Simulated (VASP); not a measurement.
# Be16H (a cell with a defect) in VASP: a series of runs, part 2 of 2

VASP 6.6.1. The steps go on from the part before.

## (3) Single point, PBE+D3(BJ)

File INCAR:

```
SYSTEM = Be16H
ALGO = Normal ; EDIFF = 1E-6
ENCUT = 520 ; GGA = PE
ISIF = 2 ; ISMEAR = -1
IVDW = 12 ; LASPH = .TRUE.
LCHARG = .FALSE. ; LREAL = Auto
LWAVE = .FALSE. ; NBANDS = 30
NELM = 80 ; PREC = Accurate
SIGMA = 0.05
```

File KPOINTS:

```
k-points
0
G
  4 4 3
  0 0 0
```

File POSCAR:

```
Be16H
1.0
   -2.2900000000     -3.9663960000      0.0000000000
    3.4350000000     -1.9831980000      0.0000000000
    0.0000000000      0.0000000000      7.1768600000
Be H
16 1
Direct
    0.7589224608      0.4941579142     -0.0016163057
    0.5234416792      0.3401692708      0.2568532757
    0.7409517565      0.5058455669      0.4987835906
    0.5015570697      0.2986217437      0.7464963786
    0.4918790745     -0.0029685355     -0.0156057106
    0.2653220969      0.8388610195      0.2451768601
    0.4962550529      0.0076925971      0.4921372299
    0.2544143356      0.8063198919      0.7524878568
    0.2533036185      0.5100335623     -0.0041661674
    0.0234906804      0.3273635104      0.2436441564
    0.2735052746      0.4851607216      0.5141106278
   -0.0075715993      0.3411822526      0.7490880413
    0.0095326234      0.0049868145      0.0040825654
    0.7265710976      0.7994316779      0.2499282416
    0.0095514641     -0.0209686018      0.5064889102
    0.7496886748      0.8225289855      0.7550516521
   -0.0760532643      0.6794870523      0.3682669022
```

Potentials or basis: VASP PAW PBE potentials, release 64 (Be, H).

On the command line:

```
$ cat potpaw_PBE.64/Be/POTCAR potpaw_PBE.64/H/POTCAR > POTCAR
$ mpirun -np 1 vasp_std > vasp.out
```

OUTCAR:

```text
SYSTEM = Be16H
   EDIFF = 1E-6
   ENCUT = 520
   GGA = PE
   ISIF = 2
   ISMEAR = -1
   IVDW = 12
   LASPH = .TRUE.
   LREAL = Auto
   NELM = 80
   PREC = Accurate
 IVDW          = 12

 ion  position               nearest neighbor table
   1  0.759  0.494  0.998-  12 2.17  14 2.18  16 2.18   2 2.23  10 2.24  13 2.25   9 2.27   4 2.29
                             9 2.32   5 2.32  13 2.33   5 2.34
   2  0.523  0.340  0.257-  14 2.05   3 2.11   7 2.15   1 2.23  11 2.25  10 2.29  10 2.29   6 2.31
                             6 2.31  14 2.34   9 2.34   5 2.39
   3  0.741  0.506  0.499-  17 1.43   2 2.11  14 2.13  11 2.15  16 2.23  12 2.23   4 2.24  15 2.24
                             7 2.27   7 2.28  10 2.35
   4  0.502  0.299  0.746-   5 2.09  11 2.10   7 2.16  16 2.20   3 2.24  12 2.25   8 2.26   9 2.28
                             1 2.29   8 2.31  12 2.34  16 2.37
   5  0.492  0.997  0.984-   4 2.09   8 2.13  16 2.14  13 2.21   9 2.22   6 2.23   9 2.31   1 2.32
                            14 2.32   1 2.34  13 2.38   2 2.39
   6  0.265  0.839  0.245-  14 2.12   7 2.17  13 2.19   9 2.22   5 2.23  10 2.23  15 2.28   2 2.31
                            10 2.31   2 2.31  11 2.39
   7  0.496  0.008  0.492-   2 2.15  11 2.16   4 2.16   6 2.17  14 2.19  15 2.23   3 2.27   3 2.28
                             8 2.31  11 2.32  16 2.33  15 2.36
   8  0.254  0.806  0.752-   9 2.11   5 2.13  11 2.13  15 2.20  12 2.20   4 2.26  13 2.27  16 2.27
                             4 2.31  16 2.31   7 2.31
   9  0.253  0.510  0.996-   8 2.11  10 2.19   6 2.22   5 2.22  12 2.24  13 2.26   1 2.27   4 2.28
                            13 2.29   5 2.31   1 2.32   2 2.34
  10  0.023  0.327  0.244-  13 2.14   9 2.19   6 2.23   1 2.24   2 2.29   2 2.29   6 2.31  14 2.31
                            11 2.34  15 2.34   3 2.35
  11  0.274  0.485  0.514-   4 2.10   8 2.13   3 2.15   7 2.16  12 2.20   2 2.25  15 2.30   7 2.32
                            10 2.34  15 2.34   6 2.39
  12  0.992  0.341  0.749-   1 2.17  11 2.20   8 2.20  16 2.21   3 2.23   9 2.24   4 2.25  15 2.26
                            13 2.27   4 2.34  16 2.34
  13  0.010  0.005  0.004-  10 2.14   6 2.19   5 2.21   1 2.25   9 2.26  12 2.27  16 2.27   8 2.27
                             9 2.29   1 2.33  14 2.34   5 2.38
  14  0.727  0.799  0.250-  17 1.33   2 2.05   6 2.12   3 2.13   1 2.18   7 2.19  10 2.31   5 2.32
                            13 2.34   2 2.34  15 2.36
  15  0.010  0.979  0.506-  17 1.60   8 2.20  16 2.23   7 2.23   3 2.24  12 2.26   6 2.28  11 2.30
                            10 2.34  11 2.34   7 2.36  14 2.36
[... 209 lines left out ...]
 number of electron      32.9999999 magnetization

 Free energy of the ion-electron system (eV)
  ---------------------------------------------------
  ext. energy  EPLUGINS =         0.00000000
  ---------------------------------------------------
  free energy    TOTEN  =       -60.95344330 eV

  energy without entropy =      -60.93458764  energy(sigma->0) =      -60.94401547

 E-fermi :   7.4575     XC(G=0): -10.5749

 val. band max:        7.4340160014   @ k =   0.0000   0.2500   0.3333
 cond. band min:       7.5245225814   @ k =   0.0000   0.0000   0.0000
 fundamental gap:      0.0905065800
 Fermi energy:         7.4575355705

 k-point     1 :       0.0000    0.0000    0.0000
  band No.  band energies     occupation
      1      -5.2352      2.00000
      2      -3.0940      2.00000
      3      -2.1521      2.00000
      4      -0.3693      2.00000
      5       0.9672      2.00000
      6       1.5851      2.00000
[... 733 lines left out ...]
     27      13.2980      0.00000
     28      13.4747      0.00000

 [... further k-points ...]

 [bands above 28 left out]

------------------------ aborting loop because EDIFF is reached ----------------------------------------

 Edisp (eV)   -5.70831

 E8    (eV) :    -1.9585

  FORCE on cell =-STRESS in cart. coord.  units (eV):
  Direction    XX          YY          ZZ          XY          YZ          ZX
  --------------------------------------------------------------------------------------
  -------------------------------------------------------------------------------------
  Total      -3.78237    -4.27988    -4.52175    -0.48764    -0.34078    -0.44878
  in kB     -46.48133   -52.59520   -55.56748    -5.99258    -4.18782    -5.51499
  external pressure =      -51.55 kB  Pullay stress =        0.00 kB

 VOLUME and BASIS-vectors are now :
 -----------------------------------------------------------------------------
  energy-cutoff  :      520.00
  volume of cell :      130.38
      direct lattice vectors                 reciprocal lattice vectors
    -2.290000000 -3.966396000  0.000000000    -0.109170306 -0.189088533  0.000000000
     3.435000000 -1.983198000  0.000000000     0.218340611 -0.126059022  0.000000000
     0.000000000  0.000000000  7.176860000     0.000000000  0.000000000  0.139336702

 POSITION                                       TOTAL-FORCE (eV/Angst)
 -----------------------------------------------------------------------------------
     -0.04050     -3.99020      7.16526         0.044237      0.243620     -0.041043
     -0.03020     -2.75080      1.84340        -0.390317      1.269325     -0.814134
      0.04080     -3.94210      3.57970        -0.737167      0.392154      0.878213
     -0.12280     -2.58160      5.35750         0.557720     -0.277349      0.313090
      2.29840     -3.92830      7.06486        -0.093489     -0.349442      0.905621
      2.27390     -2.71600      1.75960        -0.119208      0.170629      0.071383
[... 9 lines left out ...]
      1.10860     -4.60480      5.41890         0.054108     -0.036089     -0.300383
      0.21820     -5.01230      2.64300        -0.844255     -1.094118      0.637247
 -----------------------------------------------------------------------------------
    total drift:                                0.000414     -0.000664     -0.001151

  FREE ENERGIE OF THE ION-ELECTRON SYSTEM (eV)
  ---------------------------------------------------
  free  energy   TOTEN  =       -66.6617517860 eV

  energy  without entropy=      -66.6428961249  energy(sigma->0) =      -66.65232396
```

OSZICAR:

```text
N       E                     dE             d eps       ncg     rms          rms(c)
DAV:   1     0.361689064314E+02    0.36169E+02   -0.12729E+04  1560   0.932E+02
DAV:   2    -0.574493478499E+02   -0.93618E+02   -0.86097E+02  2040   0.172E+02
DAV:   3    -0.617916446915E+02   -0.43423E+01   -0.42405E+01  2050   0.309E+01
DAV:   4    -0.618402342209E+02   -0.48590E-01   -0.48468E-01  1984   0.376E+00
DAV:   5    -0.618407822885E+02   -0.54807E-03   -0.54786E-03  2012   0.315E-01    0.447E+00
DAV:   6    -0.611616936994E+02    0.67909E+00   -0.32703E-01  1912   0.311E+00    0.255E+00
DAV:   7    -0.609604882331E+02    0.20121E+00   -0.27950E-01  2024   0.271E+00    0.621E-01
DAV:   8    -0.609542378552E+02    0.62504E-02   -0.28083E-02  1864   0.859E-01    0.242E-01
DAV:   9    -0.609534654972E+02    0.77236E-03   -0.13210E-03  2072   0.205E-01    0.601E-02
DAV:  10    -0.609534388703E+02    0.26627E-04   -0.13245E-04  1870   0.529E-02    0.129E-02
DAV:  11    -0.609534411189E+02   -0.22486E-05   -0.10934E-05  1992   0.146E-02    0.316E-03
DAV:  12    -0.609534427312E+02   -0.16123E-05   -0.70657E-07  1212   0.436E-03    0.909E-04
DAV:  13    -0.609534432987E+02   -0.56754E-06   -0.14748E-07  1248   0.191E-03
   1 F= -.66661752E+02 E0= -.66652324E+02  d E =-.188557E-01
```

stdout:

```text
POSCAR found type information on POSCAR BeH
 POSCAR found :  2 types and      17 ions
 scaLAPACK will be used
 LDA part: xc-table for (Slater+PW92), standard interpolation
 POSCAR, INCAR and KPOINTS ok, starting setup
 FFT: planning ... GRIDC
 FFT: planning ... GRID_SOFT
 FFT: planning ... GRID
 WAVECAR not read
 entering main loop
```

It took 3.3 min on 1 thread of Intel Xeon 8481C, shared host; peak memory 0.26 GiB.

What came out:

* Free energy: -66.6618 eV
* Pressure: -5.2 GPa
* Largest force: 2.090 eV/Å
* Band gap on the k mesh: zero (an odd number of electrons rules out a gap without spin polarisation)
* Dispersion energy per atom: -0.336 eV

Forces in eV/Å, atoms in the order of the input:
```
Be   0.044  0.244 -0.041
Be  -0.390  1.269 -0.814
Be  -0.737  0.392  0.878
Be   0.558 -0.277  0.313
Be  -0.093 -0.349  0.906
Be  -0.119  0.171  0.071
Be  -0.230  0.177  0.474
Be   0.608 -0.335 -0.360
Be  -0.547  0.131  0.381
Be   0.038  0.267  0.313
Be   0.261  0.133 -0.769
Be  -0.588 -0.115 -0.002
Be  -0.118  0.434 -0.374
Be   1.465 -0.806 -1.254
Be   0.640 -0.205 -0.058
Be   0.054 -0.036 -0.300
H   -0.844 -1.094  0.637
```

Stress tensor (GPa, compression positive):
```
-4.65 -0.60 -0.55
-0.60 -5.26 -0.42
-0.55 -0.42 -5.56
```

Caveat: the k points lie up to 0.40 Å⁻¹ apart, too coarse for converged energies and pressures of a metal.

The gap in the log of VASP goes by the Fermi energy; the results here count the filled bands.